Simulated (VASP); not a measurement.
Set up this calculation in VASP 6.6.1, as the native input.

- Task: single point
- Functional: LDA
- Potentials or basis: VASP PAW LDA potentials, release 64 (Zn, Br)
- Cutoff: 500 eV
- k mesh: 2 × 2 × 1
- Occupations: gaussian, width 0.01 eV
- Spin: no spin polarisation
- Dipole correction: no
- Further INCAR settings: ALGO = Normal; EDIFF = 1e-06; NBANDS = 20

The structure of ZnBr2 lies in POSCAR:

```
ZnBr2
1.0
    3.1604700000     -2.1405320000      0.0000000000
    3.1604700000      2.1405320000      0.0000000000
   -1.2406700000      0.0000000000      6.9558430000
Zn Br
1 2
Direct
    0.0000000000      0.0000000000      0.0000000000
    0.2666130000      0.2666130000      0.7916030000
    0.7333870000      0.7333870000      0.2083970000
```

These files were run (other wordings do the same):

INCAR

```
PREC = Accurate
ENCUT = 500
EDIFF = 1E-6
ISMEAR = 0
SIGMA = 0.01
LREAL = F
LASPH = T
NELM = 120
ALGO = Normal
ISIF = 2
LWAVE = F
LCHARG = T
LELF = T
LVHAR = T
NBANDS = 20
GGA_COMPAT = F
```

KPOINTS

```
regular mesh
0
Gamma
  2 2 1
```

Potentials or basis: VASP PAW LDA potentials, release 64 (Zn, Br).

Launch:

```console
$ cat potpaw_LDA.64/Zn/POTCAR potpaw_LDA.64/Br/POTCAR > POTCAR
$ mpirun -np 1 vasp_std > vasp.out
```

Results of the run:

| Property | Result |
| --- | --- |
| Pressure | -1.1 GPa |
| Largest force | 0.565 eV/Å |
| Band gap on the k mesh | 2.86 eV |

Caveat: the k points lie up to 0.90 Å⁻¹ apart.

Run time: 5.3 s on 1 thread of Intel(R) Xeon(R) Processor (Emerald Rapids), on a shared host, peak memory 0.16 GiB.
